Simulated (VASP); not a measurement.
Wanted: the native input for a VASP 6.6.1 run.

```yaml
Task: single point
Functional: LDA
Potentials_or_basis: VASP PAW LDA potentials, release 64 (Mg, S)
Cutoff: 600 eV
k_mesh: 6 × 6 × 6
Occupations: gaussian, width 0.02 eV
Spin: no spin polarisation
Dipole_correction: no
Further_INCAR_settings: ALGO = Normal; EDIFF = 1e-06; NBANDS = 11
```

The structure of MgS lies in POSCAR:

```
MgS
1.0
    0.0000000000      2.5651887087      2.5651887087
    2.5651887087      0.0000000000      2.5651887087
    2.5651887087      2.5651887087      0.0000000000
Mg S
1 1
Direct
    0.0000000000      0.0000000000      0.0000000000
    0.5000000000      0.5000000000      0.5000000000
```

These files were run (other wordings do the same):

INCAR

```
SYSTEM = MgS
  ALGO = Normal
  EDIFF = 1E-6
  ENCUT = 600
  GGA_COMPAT = .False.
  ISIF = 2
  ISMEAR = 0
  LASPH = .True.
  LCHARG = .False.
  LREAL = .False.
  LWAVE = .False.
  NBANDS = 11
  NELM = 120
  PREC = Accurate
  SIGMA = 0.02
```

KPOINTS

```
k-points
0
Gamma
  6 6 6
  0 0 0
```

Potentials or basis: VASP PAW LDA potentials, release 64 (Mg, S).

Run with:

```bash
$ cat potpaw_LDA.64/Mg/POTCAR potpaw_LDA.64/S/POTCAR > POTCAR
$ mpirun -np 1 vasp_std > vasp.out
```

Results of the run:

* Pressure: -0.6 GPa
* Band gap on the k mesh: 2.64 eV (least direct gap 3.83 eV)

Wall time 6.4 s on 1 thread of Intel Xeon 8481C, with other jobs on the host, peak memory 0.15 GiB.
